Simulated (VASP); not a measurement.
# NdH3 (I4/mmm) in VASP: single point with PBE

Aim: the single point of NdH3 with PBE.

All numbers are computed with VASP 6.6.1; they aren't measurements. Logs are shortened: lines on timing, memory, paths and dates and some standing lists are left out, and cuts for length are marked.

### Step 1. The cell of the first run

Symmetry: I4/mmm, No. 139, tetragonal system. Conventional cell: a = 3.555 Å, b = 3.555 Å, c = 7.079 Å, α = 90.00°, β = 90.00°, γ = 90.00°. Nd (site symmetry 4/mmm) has 12 H at 2.51 Å within 3.3 Å. Within 3.3 Å of H (site symmetry -4m2) lie 4 Nd at 2.51 Å and 8 H at 2.51 Å. Within 3.3 Å of H (site symmetry 4/mmm) lie 8 H at 2.51 Å and 4 Nd at 2.51 Å.

The cell was built from a structure type or drawn by symmetry, and may not be a known phase.

### Step 2. Single point, PBE

Contents of INCAR:

```
SYSTEM = NdH3
ALGO = Normal
EDIFF = 1E-6
ENCUT = 500
GGA = PE
GGA_COMPAT = .FALSE.
ISIF = 2
ISMEAR = 0
LASPH = .TRUE.
LCHARG = .FALSE.
LMAXMIX = 6
LREAL = .FALSE.
LWAVE = .FALSE.
NBANDS = 15
NELM = 200
PREC = Accurate
SIGMA = 0.1
```

Contents of KPOINTS:

```
k-points
0
G
  6 6 6
  0 0 0
```

Contents of POSCAR:

```
NdH3
1.0
   -1.7776310700      1.7776310700      3.5393584200
    1.7776310700     -1.7776310700      3.5393584200
    1.7776310700      1.7776310700     -3.5393584200
Nd H
1 3
Direct
    0.0000000000      0.0000000000      0.0000000000
    0.7500000000      0.2500000000      0.5000000000
    0.2500000000      0.7500000000      0.5000000000
    0.5000000000      0.5000000000      0.0000000000
```

Potentials or basis: VASP PAW PBE potentials, release 64 (Nd_3, H), 4f in core.

On the command line:

```bash
$ cat potpaw_PBE.64/Nd_3/POTCAR potpaw_PBE.64/H/POTCAR > POTCAR
$ mpirun -np 1 vasp_std > vasp.out
```

OUTCAR:

```text
SYSTEM = NdH3
   EDIFF = 1E-6
   ENCUT = 500
   GGA = PE
   ISIF = 2
   ISMEAR = 0
   LASPH = .TRUE.
   LREAL = .FALSE.
   NELM = 200
   PREC = Accurate

 ion  position               nearest neighbor table
   1  0.000  0.000  0.000-
   2  0.750  0.250  0.500-
   3  0.250  0.750  0.500-
   4  0.500  0.500  0.000-

  LATTYP: Found a body centered tetragonal cell.
 ALAT       =     3.5552621400
 C/A-ratio  =     1.9910534192

  Lattice vectors:

 A1 = (  -1.7776310700,   1.7776310700,   3.5393584200)
 A2 = (   1.7776310700,  -1.7776310700,   3.5393584200)
 A3 = (   1.7776310700,   1.7776310700,  -3.5393584200)

Analysis of symmetry for initial positions (statically):
=====================================================================
 Subroutine PRICEL returns:
 Original cell was already a primitive cell.

 Routine SETGRP: Setting up the symmetry group for a
 body centered tetragonal supercell.

 Subroutine GETGRP returns: Found 16 space group operations
 (whereof 16 operations were pure point group operations)
 out of a pool of 16 trial point group operations.

The static configuration has the point symmetry D_4h.

Analysis of symmetry for dynamics (positions and initial velocities):
=====================================================================
 Subroutine PRICEL returns:
 Original cell was already a primitive cell.

 Routine SETGRP: Setting up the symmetry group for a
 body centered tetragonal supercell.

 Subroutine GETGRP returns: Found 16 space group operations
 (whereof 16 operations were pure point group operations)
 out of a pool of 16 trial point group operations.

The dynamic configuration has the point symmetry D_4h.

 Subroutine INISYM returns: Found 16 space group operations
 (whereof 16 operations are pure point group operations),
 and found     1 'primitive' translations

----------------------------------------------------------------------------------------

                                     Primitive cell

  volume of cell :      44.7371

  direct lattice vectors                    reciprocal lattice vectors
    -1.777631070  1.777631070  3.539358420     0.000000000  0.281273212  0.141268541
     1.777631070 -1.777631070  3.539358420     0.281273212  0.000000000  0.141268541
     1.777631070  1.777631070 -3.539358420     0.281273212  0.281273212  0.000000000

  length of vectors
[... 97 lines left out ...]
   NELECT =      14.0000    total number of electrons
   NUPDOWN=      -1.0000    fix difference up-down
   EMIN   =  10.00;   EMAX   =-10.00  energy-range for DOS
   EFERMI =   0.00;   METHOD = LEGACY
   ISMEAR =     0;   SIGMA  =   0.10  broadening in eV -4-tet -1-fermi 0-gaus
   EFERMI_NEDOS =   21; number of points for ismear=-14 and -15
   IALGO  =     38    algorithm
   IMIX   =      4    mixing-type and parameters
     AMIX     =   0.40;   BMIX     =  1.00
     AMIX_MAG =   1.60;   BMIX_MAG =  1.00
  volume/ion in A,a.u.               =      11.18        75.48
  Fermi-wavevector in a.u.,A,eV,Ry     =   1.111463  2.100360 16.807949  1.235349
  Thomas-Fermi vector in A             =   2.248026
   LORBIT       =      0    0 simple, 1 ext, 2 COOP (PROOUT), +10 PAW based schemes
   GGA     = PE    functional components
   LHFCALC =     F    Hartree Fock is set to
   AEXX    =    0.0000 exact exchange contribution
   IVDW    =     0    specifies the selected vdW correction
   LEPSILON=     F    determine dielectric tensor
   LRPA    =     F    only Hartree local field effects (RPA)
 non-spin polarized calculation
 Gauss-broadening in eV      SIGMA  =   0.10
  energy-cutoff  :      500.00
  volume of cell :       44.74
 maximum number of plane-waves:      1168
   NGX = 15   NGY = 15   NGZ = 15

 number of electron      14.0000001 magnetization

 Free energy of the ion-electron system (eV)
  ---------------------------------------------------
  ext. energy  EPLUGINS =         0.00000000
  ---------------------------------------------------
  free energy    TOTEN  =       -16.60467322 eV

  energy without entropy =      -16.60399400  energy(sigma->0) =      -16.60433361

 E-fermi :   2.4387     XC(G=0):  -9.7958

 val. band max:        2.4317742460   @ k =   0.0000   0.0000   0.0000
 cond. band min:       2.4678268494   @ k =   0.0000   0.0000   0.0000
 fundamental gap:      0.0360526035
 Fermi energy:         2.4386880032

 k-point     1 :       0.0000    0.0000    0.0000
  band No.  band energies     occupation
      1     -35.5797      2.00000
      2     -16.4797      2.00000
      3     -16.2980      2.00000
      4     -16.2980      2.00000
      5      -4.6807      2.00000
      6       0.6201      2.00000
      7       2.4318      1.07789
      8       2.4678      0.68028
      9       5.0140      0.00000
     10       5.0140      0.00000
     11       7.4309      0.00000
     12       8.3071      0.00000
     13       9.3739      0.00000
     14      13.5336      0.00000
[... 401 lines left out ...]
      2     -16.6634      2.00000
      3     -16.5079      2.00000
      4     -16.3019      2.00000
      5      -3.3733      2.00000
      6      -0.1817      2.00000
      7       0.4619      2.00000
      8       4.5075      0.00000
      9       5.7848      0.00000
     10       6.8578      0.00000
     11       6.9687      0.00000
     12       7.8692      0.00000
     13       9.9610      0.00000
     14      12.7281      0.00000
     15      13.6974      0.00000

 [... further k-points ...]

------------------------ aborting loop because EDIFF is reached ----------------------------------------

  FORCE on cell =-STRESS in cart. coord.  units (eV):
  Direction    XX          YY          ZZ          XY          YZ          ZX
  --------------------------------------------------------------------------------------
  -------------------------------------------------------------------------------------
  Total       -0.8333151     -0.8333151     -4.1040852      0.0000000      0.0000000      0.0000000
  in kB      -29.8436562    -29.8436562   -146.9803068      0.0000000      0.0000000      0.0000000
  external PRESSURE =     -68.8892064 kB  Pullay stress =       0.0000000 kB

 VOLUME and BASIS-vectors are now :
 -----------------------------------------------------------------------------
  energy-cutoff  :      500.00
  volume of cell :       44.74
      direct lattice vectors                 reciprocal lattice vectors
    -1.777631070  1.777631070  3.539358420     0.000000000  0.281273212  0.141268541
     1.777631070 -1.777631070  3.539358420     0.281273212  0.000000000  0.141268541
     1.777631070  1.777631070 -3.539358420     0.281273212  0.281273212  0.000000000

 POSITION                                       TOTAL-FORCE (eV/Angst)
 -----------------------------------------------------------------------------------
      0.00000      0.00000      0.00000         0.000000      0.000000      0.000000
      0.00000      1.77763      1.76968        -0.000000      0.000000     -0.000000
      1.77763      0.00000      1.76968         0.000000     -0.000000     -0.000000
      0.00000      0.00000      3.53936         0.000000      0.000000      0.000000
 -----------------------------------------------------------------------------------
    total drift:                                0.000000     -0.000000     -0.000000

  FREE ENERGIE OF THE ION-ELECTRON SYSTEM (eV)
  ---------------------------------------------------
  free  energy   TOTEN  =       -16.6046732187 eV

  energy  without entropy=      -16.6039940045  energy(sigma->0) =      -16.60433361
```

stdout:

```text
POSCAR found type information on POSCAR NdH
 POSCAR found :  2 types and       4 ions
 scaLAPACK will be used
 LDA part: xc-table for (Slater+PW92), standard interpolation
 POSCAR, INCAR and KPOINTS ok, starting setup
 FFT: planning ... GRIDC
 FFT: planning ... GRID_SOFT
 FFT: planning ... GRID
 WAVECAR not read
 entering main loop
```

It took 9.2 s on 1 thread of Intel Xeon 6975P-C (Granite Rapids), shared host; peak memory 0.18 GiB.

Results:

```
Free energy : -16.6047 eV
Pressure    : -6.9 GPa
```

Caveat: the cell stands under tension; spin-orbit coupling is left out, which moves the levels of the heavy elements; the 4f electrons are frozen in the core, so they carry no moment and show no levels. Spin polarisation is off, so any magnetic state and its effect on volume and gap are missing.
